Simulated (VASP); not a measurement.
A run of VASP 6.6.1:

The input INCAR:

```
SYSTEM = Mo18S35F
ALGO = Normal
EDIFF = 1E-6
ENCUT = 520
GGA = PE
ISIF = 2
ISMEAR = -1
LASPH = .True.
LCHARG = .False.
LREAL = Auto
LUSENCCL = .False.
LWAVE = .False.
NBANDS = 268
NELECT = 468.0
NELM = 80
PREC = Accurate
SIGMA = 0.01
```

File KPOINTS:

```
k-points
0
Gamma
  3 3 2
  0 0 0
```

File POSCAR:

```
Mo18S35F
1.0
    9.5070000000      0.0000000000      0.0000000000
   -4.7535000000      8.2333035138      0.0000000000
    0.0000000000      0.0000000000     12.3240000000
Mo F S
18 1 35
Direct
    0.1111111111      0.2222222222      0.2498660064
    0.1111325192      0.5554744084      0.2502297000
    0.1111325192      0.8889914441      0.2502297000
    0.4443418892      0.2222008141      0.2502297000
    0.4443418892      0.5554744084      0.2502297000
    0.4444444444      0.8888888889      0.2503814125
    0.7778589249      0.2222008141      0.2502297000
    0.7777777778      0.5555555556      0.2502072223
    0.7778589249      0.8889914441      0.2502297000
    0.2219628539      0.1113704794      0.7500490374
    0.2219628539      0.4439257078      0.7500490374
    0.2223526456      0.7778429895      0.7469842911
    0.5554903438      0.1109806877      0.7469842911
    0.5531717240      0.4432525287      0.7496822438
    0.5554903438      0.7778429895      0.7469842911
    0.8894076256      0.1113704794      0.7500490374
    0.8900808047      0.4432525287      0.7496822438
    0.8900808047      0.7801616093      0.7496822438
    0.1111111111      0.2222222222      0.6475253877
    0.1111612776      0.5526563366      0.6221232649
    0.1111612776      0.8918382743      0.6221232649
    0.4414950590      0.2221720558      0.6221232649
    0.4414950590      0.5526563366      0.6221232649
    0.4444444444      0.8888888889      0.6200540788
    0.7806769968      0.2221720558      0.6221232649
    0.7777777778      0.5555555556      0.6235720480
    0.7806769968      0.8918382743      0.6221232649
    0.2223053533      0.1110279800      0.1233847376
    0.2223053533      0.4446107067      0.1233847376
    0.2223280460      0.7778306896      0.1236512724
    0.5555026437      0.1110052874      0.1236512724
    0.5555074433      0.4444203883      0.1235033929
    0.5555026437      0.7778306896      0.1236512724
    0.8887226267      0.1110279800      0.1233847376
    0.8889129450      0.4444203883      0.1235033929
    0.8889129450      0.7778258900      0.1235033929
    0.1111111111      0.2222222222      0.8764113969
    0.1143692572      0.5570690893      0.8757288743
    0.1143692572      0.8906335013      0.8757288743
    0.4426998321      0.2189640761      0.8757288743
    0.4426998321      0.5570690893      0.8757288743
    0.4444444444      0.8888888889      0.8740169039
    0.7762642440      0.2189640761      0.8757288743
    0.7777777778      0.5555555556      0.8758493473
    0.7762642440      0.8906335013      0.8757288743
    0.2219551636      0.1113781697      0.3768232694
    0.2219551636      0.4439103272      0.3768232694
    0.2220955282      0.7777144308      0.3769215436
    0.5556189026      0.1112378051      0.3769215436
    0.5554431111      0.4443882222      0.3768752654
    0.5556189026      0.7777144308      0.3769215436
    0.8894230061      0.1113781697      0.3768232694
    0.8889451111      0.4443882222      0.3768752654
    0.8889451111      0.7778902223      0.3768752654
```

Potentials or basis: VASP PAW PBE potentials, release 64 (Mo_sv, F, S).

The run is started by

```console
$ cat potpaw_PBE.64/Mo_sv/POTCAR potpaw_PBE.64/F/POTCAR potpaw_PBE.64/S/POTCAR > POTCAR
$ mpirun -np 1 vasp_std > vasp.out
```

Hardware: 1 × NVIDIA H100 80GB with 1 thread of AMD EPYC 7R13 Processor (Zen 3), with other jobs on the host.

Q: How long does it take, and how much memory?

A: Run time: 6.6 min on 1 × NVIDIA H100 80GB with 1 thread of AMD EPYC 7R13 Processor (Zen 3), with other jobs on the host, peak memory 2.3 GiB. Counts: scf iterations 19, k points 6.
